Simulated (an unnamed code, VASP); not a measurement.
## BN in VASP and in the unnamed code

Contents of INCAR:

```
SYSTEM = BN
PREC = Accurate ; ENCUT = 600
EDIFF = 1E-6 ; ISMEAR = 0
SIGMA = 0.05 ; LREAL = .False.
LASPH = .True. ; NELM = 120
ALGO = Normal ; ISIF = 2
LWAVE = .False. ; LCHARG = .True.
GGA = CA ; LELF = .True.
LVHAR = .True. ; NBANDS = 11
GGA_COMPAT = .False.
```

The input KPOINTS:

```
Automatic mesh
0
Gamma
  12 12 12
  0 0 0
```

Contents of POSCAR:

```
BN
1.0
    0.0000000000      1.6924955094      1.6924955094
    1.6924955094      0.0000000000      1.6924955094
    1.7387570533      1.7387570533     -0.0462615439
B N
1 1
Direct
    0.0000000000      0.0000000000      0.0000000000
    0.7500000000      0.7500000000      0.7500000000
```

Input for the unnamed code:

```yaml
crystal:
  lattice:
    - [0.0, 1.6924955094, 1.6924955094]
    - [1.6924955094, 0.0, 1.6924955094]
    - [1.7387570533, 1.7387570533, -0.0462615439]
  atoms:
    - { symbol: B, position: [0.0, 0.0, 0.0] }
    - { symbol: "N", position: [0.75, 0.75, 0.75] }
basis:
  ecutwfc: 520.0
kpoints:
  mp_grid: { grid: [12, 12, 12] }
hamiltonian:
  xc: lda
  pseudopotentials: { kind: paw, paw: { folder: soft_1 } }
scf:
  occupations: { method: gaussian, width: 0.05 }
output:
  forces: true
  stress: true
  eigenvalues: true
```

Alike in both runs: task single point; functional LDA; k mesh 12 × 12 × 12; occupations gaussian, width 0.05 eV; no spin polarisation.

|  | VASP | unnamed code |
| --- | --- | --- |
| version | VASP 6.6.1 | unnamed code |
| potentials or method | VASP PAW LDA potentials, release 64 (B, N) | scalar-relativistic, plane waves, PAW |
| plane-wave cutoff (eV) | 600 | 520 |
| valence electrons in the cell | 8 | 8 |

|  | VASP | unnamed code | unnamed code less VASP |
| --- | --- | --- | --- |
| gap on the k mesh at the Fermi level (eV) | 4.39 | 4.40 | +0.017 |
| least direct gap on the mesh (eV) | 8.30 | 8.31 | +0.009 |
| rms of the force components (eV/Å) | 0.222 | 0.215 | -0.0071 |

The unnamed code warns that its potentials were made for another functional, while VASP's fit it. LDA's correlation is that of Perdew and Zunger in VASP and of Perdew and Wang (1992) in the unnamed code. Atom by atom the forces differ by 0.007 eV/Å (rms over components).

Cost of the runs:

- unnamed code: 4.6 s of wall time on 1 thread of an Arm Neoverse N1, started by `dft run input.yaml --threads 1 --pin off --max-ram 2048MiB --backend cpu --events-out ev --progress --plain --runs-dir out`.

Each run was timed once on a host shared with other jobs, which can slow it. A run may also have computed things that aren't shown. The unnamed code was a development build. These times show the scale of the cost.
